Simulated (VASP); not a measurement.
AgCl, 2 atoms in the cell. The structure is orthorhombic, space group Imm2 (No. 44). Conventional cell: a = 3.922 Å, b = 5.546 Å, c = 3.922 Å, α = 90.00°, β = 90.00°, γ = 90.00°. Within 3.1 Å of Ag (site symmetry mm2) lie 4 Cl at 2.37 to 2.85 Å. Within 3.1 Å of Cl (site symmetry mm2) lie 4 Ag at 2.37 to 2.85 Å.  This cell differs from its parent crystal: atom 2 (Cl) moved by (-0.450, -0.450) A along x and y.

| Property | Result |
| --- | --- |
| Program | VASP 6.6.1 |
| Task | single point |
| Functional | PBE |
| Potentials or basis | VASP PAW PBE potentials, release 64 (Ag, Cl) |
| Cutoff | 500 eV |
| k mesh | 8 × 8 × 8 |
| Occupations | gaussian, width 0.05 eV |
| Spin | no spin polarisation |
| Dipole correction | no |
| Further INCAR settings | ALGO = Normal; EDIFF = 1e-06; NBANDS = 16 |

Potentials or basis: VASP PAW PBE potentials, release 64 (Ag, Cl).

Command:

```bash
$ cat potpaw_PBE.64/Ag/POTCAR potpaw_PBE.64/Cl/POTCAR > POTCAR
$ mpirun -np 1 vasp_std > vasp.out
```

Hardware: 1 thread of Intel(R) Xeon(R) Platinum 8488C (Sapphire Rapids), with other jobs on the host.

**Question.** Estimate the wall time of this run.

**Answer.** It took 43 s on 1 thread of Intel(R) Xeon(R) Platinum 8488C (Sapphire Rapids), with other jobs on the host, peak memory 0.21 GiB. Counts: scf iterations 12, k points 95.
